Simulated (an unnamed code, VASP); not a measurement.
**One calculation of Bi, two programs**

File INCAR:

```
SYSTEM = Bi
PREC = Accurate ; ENCUT = 520
EDIFF = 1E-7 ; ISMEAR = 0
SIGMA = 0.02 ; LREAL = .False.
LASPH = .True. ; NELM = 100
ALGO = Normal ; ISIF = 2
LWAVE = .False. ; LCHARG = .False.
LDIPOL = .True. ; IDIPOL = 3
DIPOL = 0.5 0.5 0.500 ; NBANDS = 22
```

Contents of KPOINTS:

```
Automatic mesh
0
Gamma
  9 9 1
  0 0 0
```

POSCAR

```
Bi
1.0
    4.0130000000      0.0000000000      0.0000000000
   -2.0065000000      3.4753599454      0.0000000000
    0.0000000000      0.0000000000     28.0000000000
Bi
2
Direct
    0.3333333333      0.6666666667      0.5065714286
    0.6666666667      0.3333333333      0.4934285714
```

Input for the unnamed code:

```yaml
crystal:
  lattice:
    - [4.013, 0.0, 0.0]
    - [-2.0065, 3.4753599454, 0.0]
    - [0.0, 0.0, 28.0]
  atoms:
    - { symbol: Bi, position: [0.3333333333, 0.6666666667, 0.5065714286] }
    - { symbol: Bi, position: [0.6666666667, 0.3333333333, 0.4934285714] }
  periodic: [true, true, false]
basis:
  ecutwfc: 420
kpoints:
  mp_grid: { grid: [9, 9, 1] }
hamiltonian:
  xc: lda
scf:
  occupations: { method: gaussian, width: 0.02 }
output:
  forces: true
  stress: true
  eigenvalues: true
```

Alike in both runs: task single point; functional LDA; k mesh 9 × 9 × 1; occupations gaussian, width 0.02 eV; no spin polarisation.

|  | VASP | unnamed code |
| --- | --- | --- |
| version | VASP 6.6.1 | unnamed code |
| potentials or method | VASP PAW LDA potentials, release 64 (Bi_d) | scalar-relativistic, plane waves, PAW |
| plane-wave cutoff (eV) | 520 | 420 |
| valence electrons in the cell | 30 | 30 |

The unnamed code gave:

```
rms of the force components (eV/Å) : 3.223
```

Task: Which values does VASP return?

Result: rms of the force components (eV/Å): 3.214.

LDA's correlation is that of Perdew and Zunger in VASP and of Perdew and Wang (1992) in the unnamed code. Atom by atom the forces differ by 0.009 eV/Å (rms over components).

Neither program's run includes spin-orbit coupling.

Run times:

|  | unnamed code | VASP |
| --- | --- | --- |
| wall time | 6.2 s | not given |
| run on | 1 thread | 1 core |
| processor | Arm Neoverse V1 | Intel Xeon Platinum 8488C (Sapphire Rapids) |
| launch command | `dft run input.yaml --threads 1 --pin off --max-ram 3072MiB --backend cpu --events-out ev --progress --plain --runs-dir out` | `mpirun -np 1 vasp_std > vasp.out` |

Each time is that of a single run on a shared host, so it is rough. A run may also have computed things that aren't shown. The unnamed code was a development build.
